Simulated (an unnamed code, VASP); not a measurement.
In3W in VASP and in the unnamed code

Contents of INCAR:

```
PREC = Accurate ; ENCUT = 520
EDIFF = 1E-6 ; ISMEAR = 1
SIGMA = 0.0241 ; LREAL = F
LASPH = T ; NELM = 150
ALGO = Normal ; ISIF = 2
LWAVE = F ; LCHARG = T
ISPIN = 2 ; MAGMOM = 0 0 0 0 0 0 1 1
LORBIT = 11 ; LMAXMIX = 4
GGA = PE ; LELF = T
LVHAR = T ; NBANDS = 67
```

File KPOINTS:

```
Automatic mesh
0
Gamma
  5 5 5
```

The input POSCAR:

```
In3W
1.0
    4.6160152400      4.6160152400      0.0000000000
    0.0000000000      4.6160152400      4.6160152400
    4.6160152400      0.0000000000      4.6160152400
In W
6 2
Direct
    0.0000000000      0.5000000000      0.0000000000
    0.5000000000      0.0000000000      0.5000000000
    0.0000000000      0.0000000000      0.5000000000
    0.5000000000      0.5000000000      0.0000000000
    0.0000000000      0.5000000000      0.5000000000
    0.5000000000      0.0000000000      0.0000000000
    0.0000000000      0.0000000000      0.0000000000
    0.5000000000      0.5000000000      0.5000000000
```

Input for the unnamed code:

```yaml
crystal:
  lattice:
    - [4.61601524, 4.61601524, 0.0]
    - [0.0, 4.61601524, 4.61601524]
    - [4.61601524, 0.0, 4.61601524]
  atoms:
    - { symbol: In, position: [0.0, 0.5, 0.0] }
    - { symbol: In, position: [0.5, 0.0, 0.5] }
    - { symbol: In, position: [0.0, 0.0, 0.5] }
    - { symbol: In, position: [0.5, 0.5, 0.0] }
    - { symbol: In, position: [0.0, 0.5, 0.5] }
    - { symbol: In, position: [0.5, 0.0, 0.0] }
    - { symbol: W, position: [0.0, 0.0, 0.0], spin: 1.0 }
    - { symbol: W, position: [0.5, 0.5, 0.5], spin: 1.0 }
kpoints:
  mp_grid: { grid: [5, 5, 5], shift: [0, 0, 0] }
  band_path:
    path:
      - [0.0, 0.0, 0.0]
      - [0.5, 0.5, 0.0]
      - [1.0, 0.5, 0.5]
      - [0.0, 0.0, 0.0]
      - [1.0, 1.0, 1.0]
      - [0.5, 0.5, 0.0]
      - [1.0, 1.0, 1.0]
      - [1.0, 0.5, 0.5]
    npoints: 10
magnetization:
  spin_polarized: true
scf:
  occupations: { method: methfessel_paxton, width: 0.0241 }
  lower_state_search: "off"
  max_iter: 200
hamiltonian:
  pseudopotentials: { kind: paw }
  xc: pbe
basis:
  ecutwfc: 420
  fft_grid_basis: typed
output:
  forces: true
  stress: true
  eigenvalues: true
  bader: true
  populations: true
  elf: true
  write_potential: true
  volumetric_format: npy
  dos:
    e_range: [-12, 8]
    de: 0.05
    projected: { site_lists: { In: [In], W: [W] } }
  write_density: true
checkpoint:
  read: saved_state
```

Alike in both runs: task single point; functional PBE; k mesh 5 × 5 × 5; occupations methfessel-paxton of order 1, width 0.0241 eV; collinear spin.

|  | VASP | unnamed code |
| --- | --- | --- |
| version | VASP 6.6.1 | unnamed code |
| potentials or method | VASP PAW PBE potentials, release 64 (In_d, W_sv), cutoff 520 eV | PAW plane waves |
| valence electrons in the cell | 106 | 106 |

VASP gave:

| Quantity | Value |
| --- | --- |
| pressure (GPa) | -8.8 |
| net moment per atom (μB) | 0.48 |
| size of the moment on the site where the two differ most (μB) | 1.58 |

**Question.** Which values does the unnamed code return?

**Answer.** Pressure (GPa): -8.8; net moment per atom (μB): 0.47; size of the moment on the site where the two differ most (μB): 1.72.

Site moments also hang on the region over which each program counts them. The unnamed code's warnings: stability check not made.

Spin-orbit coupling is off throughout.

Run times:

- unnamed code: 170 s of wall time on 1 thread of an Arm Neoverse N1, started by `dft run input.yaml --threads 1 --pin off --max-ram 2560MiB --backend cpu --events-out ev --progress --plain --runs-dir out`.

Each time is that of a single run on a host shared with other jobs, which can slow it. A time includes anything else that the run computed. The unnamed code was a development build.
